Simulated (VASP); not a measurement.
Input of a VASP 6.6.1 run:

INCAR

```
PREC     = Accurate       # precision mode
ENCUT    = 600            # plane-wave cutoff, eV
EDIFF    = 1E-6           # SCF threshold, eV
ISMEAR   = 0              # smearing method
SIGMA    = 0.01           # smearing width, eV
LREAL    = F              # projectors in reciprocal space
LASPH    = T              # aspherical terms in the spheres
NELM     = 120            # most SCF steps
ALGO     = Normal         # electronic algorithm
ISIF     = 2              # what is computed and relaxed
LWAVE    = F              # write WAVECAR
LCHARG   = F              # write CHGCAR
GGA      = PS             # functional
NBANDS   = 16             # bands
GGA_COMPAT= F
```

File KPOINTS:

```
Automatic mesh
0
Gamma
  6 6 2
```

POSCAR

```
BN
1.0
    2.4913353474      0.0000000000      0.0000000000
   -1.2456676737      2.1575597002      0.0000000000
    0.0000000000      0.0000000000      4.0010591824
B N
2 2
Direct
    0.0000000000      0.0000000000      0.0000000000
    0.0000000000      0.0000000000      0.5000000000
    0.3333333333      0.6666666667      0.2500000000
    0.6666666667      0.3333333333      0.7500000000
```

Potentials or basis: VASP PAW PBE potentials, release 64 (B, N).

Command:

```sh
$ cat potpaw_PBE.64/B/POTCAR potpaw_PBE.64/N/POTCAR > POTCAR
$ mpirun -np 1 vasp_std > vasp.out
```

(1) Estimate the pressure.

(2) What does it give for the band gap on the k mesh?

Results:

(1) -1.8 GPa.

(2) 1.56 eV, indirect (least direct gap 5.52 eV).

Caveat: the k points lie up to 0.79 Å⁻¹ apart; the PAW data sets were made with another functional, which shifts forces and pressure a little.

The PBEsol single point behind this (4 atoms in its input) took 11 s on one MPI rank of Intel Xeon 8259CL. The host was shared with other jobs, which can slow a run.
